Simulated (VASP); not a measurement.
**Sr2SeS: single point with LDA**

Crystal: Sr2SeS.

```
Sr Se S
1.0
     1.97118    1.13806    6.43271
    -1.97118    1.13806    6.43271
     0.00000   -2.27612    6.43271
Sr Se S
2 1 1
Direct
  0.24690 0.24690 0.24690
  0.75310 0.75310 0.75310
  0.00000 0.00000 0.00000
  0.50000 0.50000 0.50000
```

```yaml
Program: VASP 6.6.1
Task: single point
Functional: LDA
Potentials_or_basis: VASP PAW LDA potentials, release 64 (Sr_sv, Se, S)
Cutoff: 520 eV
k_mesh: 6 × 6 × 6
Occupations: gaussian, width 0.01 eV
Spin: no spin polarisation
Dipole_correction: no
Further_INCAR_settings: ALGO = Normal; EDIFF = 1e-07; NBANDS = 24
```

The pressure is 20.6 GPa. The largest force is 0.014 eV/Å. The band gap on the k mesh is 1.16 eV (least direct gap 1.71 eV).

Forces in eV/Å, atoms in the order of the input:
```
Sr   0.000  0.000 -0.014
Sr   0.000  0.000  0.014
Se   0.000  0.000  0.000
S    0.000  0.000  0.000
```

Levels at points of the mesh, in eV from the valence-band top:
| k point | band 12 | band 13 | band 14 | band 15 | band 16 | band 17 | band 18 | band 19 | band 20 | band 21 |
| --- | --- | --- | --- | --- | --- | --- | --- | --- | --- | --- |
| (0.00, 0.00, 0.00) | -2.00 | -2.00 | -0.08 | 0.00 | 0.00 | 3.63 | 3.63 | 3.67 | 4.63 | 4.90 |
| (0.50, 0.00, 0.00) | -2.57 | -1.77 | -1.57 | -1.55 | -1.07 | 3.02 | 3.35 | 6.88 | 7.36 | 7.66 |
| (0.50, 0.50, 0.00) | -1.98 | -1.95 | -1.73 | -0.60 | -0.55 | 1.16 | 5.37 | 6.43 | 6.86 | 7.08 |
| (0.50, 0.50, 0.50) | -2.11 | -1.54 | -1.54 | -0.85 | -0.85 | 3.92 | 4.00 | 4.67 | 4.67 | 5.10 |

Wall time 2.9 min on 1 thread of Intel(R) Xeon(R) Platinum 8259CL CPU @ 2.50GHz (Skylake/Cascade Lake), with other jobs on the host, peak memory 0.34 GiB.

Caveat: the cell stands under pressure. A k mesh can miss the band edges.
